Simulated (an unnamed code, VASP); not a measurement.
**Two plane-wave programs on V**

```
V
1.0
    -3.06208    3.06206    1.15802
     3.06206   -3.06208    1.15802
     1.71890    1.71890   -1.15807
V
2
Direct
  0.00001 0.99999 0.00000
  0.74999 0.25001 0.50000
```

Alike in both runs: task single point; functional LDA; k mesh 17 × 17 × 14; occupations fermi-dirac, width 0.1 eV; no spin polarisation.

|  | VASP | unnamed code |
| --- | --- | --- |
| version | VASP 6.6.1 | unnamed code |
| potentials or method | VASP PAW LDA potentials, release 64 (V_sv), cutoff 520 eV | plane waves (420 eV) with PAW, scalar-relativistic |
| valence electrons in the cell | 26 | 26 |

VASP gave:

| Property | Result |
| --- | --- |
| pressure (GPa) | 9.8 |
| traceless stress, the component that is largest in VASP (GPa) | 1.13 |

**Question.** What did the unnamed code give for the same quantities?

**Answer.** Pressure (GPa): 9.0; traceless stress, the component that is largest in VASP (GPa): 0.74.

LDA's correlation is that of Perdew and Zunger in VASP and of Perdew and Wang (1992) in the unnamed code.

Time and hardware:

- unnamed code: 9.9 s of wall time on 2 threads of an Arm Neoverse V2, started by `dft run input.yaml --threads 2 --pin off --max-ram 5120MiB --backend cpu --events-out ev --progress --plain --runs-dir out`.

Each time is that of a single run on a host shared with other jobs, which can slow it. A run may also have computed things that aren't shown. The unnamed code was a development build. These times show the scale of the cost.
